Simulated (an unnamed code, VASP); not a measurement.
Sc2NF2 in VASP and in the unnamed code

```
Sc N F
1.0
     3.32752    0.00000    0.00000
    -1.66376    2.88172    0.00000
     0.00000    0.00000   34.00000
Sc N F
2 1 2
Direct
  0.33333 0.66667 0.53683
  0.66667 0.33333 0.46317
  0.00000 0.00000 0.50000
  0.00000 0.00000 0.57395
  0.00000 0.00000 0.42605
```

Change from the starting cell: biaxial strain +0.070, atoms relaxed.

Alike in both runs: functional PBE; dispersion D3(BJ); k mesh 15 × 15 × 1; occupations gaussian, width 0.1 eV; no spin polarisation.

The unnamed code relaxed the structure, and its values are those at the end. VASP's run is a single point on that final structure, the one shown.

|  | VASP | unnamed code |
| --- | --- | --- |
| version | VASP 6.6.1 | unnamed code |
| potentials or method | VASP PAW PBE potentials, release 64 (Sc_sv, N, F) | scalar-relativistic, plane waves, PAW |
| plane-wave cutoff (eV) | 520 | 420 |
| valence electrons in the cell | 41 | 41 |

|  | VASP | unnamed code | unnamed code less VASP |
| --- | --- | --- | --- |
| gap on the k mesh at the Fermi level (eV) | none | none | - |
| rms of the force components (eV/Å) | 0.014 | 0.002 | -0.0116 |

A gap of «none» marks a metal or a gap that the smearing closes. The unnamed code's warnings: stress scf threshold loose.
